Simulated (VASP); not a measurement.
The system is Se.

```
Se
1.0
     4.97645    0.00000    0.00000
    -2.48822    4.30973    0.00000
     0.00000    0.00000    3.05056
Se
3
Direct
  0.00000 0.00000 0.00000
  0.33333 0.66667 0.50000
  0.66667 0.33333 0.50000
```

This isn't the form of Se at room conditions, which is trigonal, of chains.

| Quantity | Value |
| --- | --- |
| Program | VASP 6.6.1 |
| Task | relaxation of cell and atoms |
| Functional | LDA |
| Potentials or basis | VASP PAW LDA potentials, release 64 (Se) |
| Cutoff | 600 eV |
| k mesh | 7 × 7 × 10 |
| Occupations | fermi-dirac, width 0.1 eV |
| Spin | no spin polarisation |

At the start: pressure -8.2 GPa; volume 21.81 Å³/atom.

**Question.** Where does the relaxation end?

**Answer.** Over 18 steps the energy falls by 80.3 meV/atom and the volume is 19.46 Å³/atom (-10.8 %); space group P6/mmm (No. 191, to 0.1 Å) before and after.

Step by step:
| step | energy change (eV) | largest force (eV/Å) | pressure (GPa) | volume (Å³) |
| --- | --- | --- | --- | --- |
| 1 | 0.0000 | 0.0000 | -8.24 | 65.43 |
| 2 | -0.1890 | 0.0000 | 4.23 | 55.37 |
| 3 | -0.2198 | 0.0000 | 0.01 | 57.81 |
| 4 | -0.2197 | 0.0000 | -0.21 | 57.95 |
| 5 | -0.2202 | 0.0000 | -0.20 | 57.95 |
| 6 | -0.2222 | 0.0000 | -0.15 | 57.93 |
| 7 | -0.2279 | 0.0000 | 0.02 | 57.88 |
| 8 | -0.2379 | 0.0000 | 0.61 | 57.75 |
| 9 | -0.2161 | 0.0000 | 2.80 | 57.35 |
| 10 | -0.2389 | 0.0000 | 0.98 | 57.68 |
| 11 | -0.2390 | 0.0000 | 0.89 | 57.70 |
| 12 | -0.2393 | 0.0000 | 0.84 | 57.75 |
| 13 | -0.2398 | 0.0000 | 0.69 | 57.91 |
| 14 | -0.2397 | 0.0000 | 0.41 | 58.24 |
| 15 | -0.2399 | 0.0000 | 0.56 | 58.06 |
| 16 | -0.2402 | 0.0000 | 0.45 | 58.12 |
| 17 | -0.2407 | 0.0000 | 0.11 | 58.30 |
| 18 | -0.2408 | 0.0000 | -0.03 | 58.37 |

Final structure:
```yaml
crystal:
  lattice:
    - [4.65601, 0.00000, 0.00000]
    - [-2.32800, 4.03222, 0.00000]
    - [0.00000, 0.00000, 3.10931]
  atoms:
    - { symbol: Se, position: [0.00000, 0.00000, 0.00000] }
    - { symbol: Se, position: [0.33333, 0.66667, 0.50000] }
    - { symbol: Se, position: [0.66667, 0.33333, 0.50000] }
```

Cost: the LDA cell relaxation behind this (3 atoms in its input) needed 2.8 min on one MPI rank of AMD EPYC 9R45 (Zen 5). The command was `mpirun -np 1 vasp_std > vasp.out`. The host was shared, so the time is rough.
